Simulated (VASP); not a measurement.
HoRh3, 4 atoms in the cell. The typed cell holds 4 atoms: a = 4.013 Å, b = 4.064 Å, c = 4.084 Å, α = 85.54°, β = 90.83°, γ = 90.43°. 

| Item | Value |
| --- | --- |
| Program | VASP 6.6.1 |
| Task | density of states |
| Functional | PBE |
| Potentials or basis | VASP PAW PBE potentials, release 64 (Ho, Rh_pv) |
| Cutoff | 520 eV |
| k mesh | 5 × 5 × 5 |
| Occupations | fermi-dirac, width 0.1 eV |
| Spin | no spin polarisation |
| Dipole correction | no |
| k mesh for the DOS | 8 × 8 × 8 |
| Occupations for the DOS | tetrahedron |
| Further INCAR settings | ALGO = Normal; EDIFF = 1e-06; NBANDS = 41 |

Potentials or basis: VASP PAW PBE potentials, release 64 (Ho, Rh_pv).

Command:

```console
$ cat potpaw_PBE.64/Ho/POTCAR potpaw_PBE.64/Rh_pv/POTCAR > POTCAR
$ cp INCAR.step1 INCAR
$ cp KPOINTS.step1 KPOINTS
$ mpirun -np 1 vasp_std > vasp.out
$ cp INCAR.step2 INCAR
$ cp KPOINTS.step2 KPOINTS
$ mpirun -np 1 vasp_std > vasp.out
```

Hardware: 1 thread of Intel(R) Xeon(R) Platinum 8559C (Emerald Rapids) (shared host).

**Question.** Estimate the wall time of this run.

**Answer.** Run time: 6.7 min on 1 thread of Intel(R) Xeon(R) Platinum 8559C (Emerald Rapids), with other jobs on the host, peak memory 0.66 GiB. Counts: k points 260.
